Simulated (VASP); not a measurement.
Set up this calculation in VASP 6.6.1, as the native input.

```
Task                   : single point
Functional             : PBE
Potentials or basis    : VASP PAW PBE potentials, release 64 (Mg, O)
Cutoff                 : 600 eV
k mesh                 : 2 × 2 × 2
Occupations            : gaussian, width 0.01 eV
Spin                   : no spin polarisation
Dipole correction      : no
Further INCAR settings : ALGO = Normal; EDIFF = 1e-06; NBANDS = 46
```

The structure of MgO lies in POSCAR:

```
MgO
1.0
    0.0000000000      4.2535896556     -4.2535896556
    4.2535896556      4.2535896556      0.0000000000
    4.2535896556      0.0000000000     -4.2535896556
Mg O
8 8
Direct
    0.5000000000      0.5000000000      0.0000000000
    0.5000000000      0.0000000000      0.0000000000
    1.0000000000      0.5000000000      0.0000000000
    1.0000000000      0.0000000000      0.0000000000
    0.5000000000      0.5000000000      0.5000000000
    0.5000000000      0.0000000000      0.5000000000
    1.0000000000      0.5000000000      0.5000000000
    1.0000000000      0.0000000000      0.5000000000
    0.2500000000      0.7500000000      0.2500000000
    0.2500000000      0.2500000000      0.2500000000
    0.7500000000      0.7500000000      0.2500000000
    0.7500000000      0.2500000000      0.2500000000
    0.2500000000      0.7500000000      0.7500000000
    0.2500000000      0.2500000000      0.7500000000
    0.7500000000      0.7500000000      0.7500000000
    0.7500000000      0.2500000000      0.7500000000
```

The input as run:

INCAR

```
PREC = Accurate
ENCUT = 600
EDIFF = 1E-6
ISMEAR = 0
SIGMA = 0.01
LREAL = False
LASPH = True
NELM = 120
ALGO = Normal
ISIF = 2
LWAVE = False
LCHARG = True
GGA = PE
LELF = True
LVHAR = True
NBANDS = 46
GGA_COMPAT = False
```

KPOINTS

```
Automatic mesh
0
Gamma
  2 2 2
```

Potentials or basis: VASP PAW PBE potentials, release 64 (Mg, O).

Run with:

```bash
$ cat potpaw_PBE.64/Mg/POTCAR potpaw_PBE.64/O/POTCAR > POTCAR
$ mpirun -np 1 vasp_std > vasp.out
```

It gave:

```yaml
Pressure: -0.9 GPa
Band_gap_on_the_k_mesh: 4.44 eV
```

Caveat: the k points lie up to 0.64 Å⁻¹ apart.

Run time: 86 s on 1 thread of AMD EPYC 7571, on a shared host, peak memory 0.28 GiB.
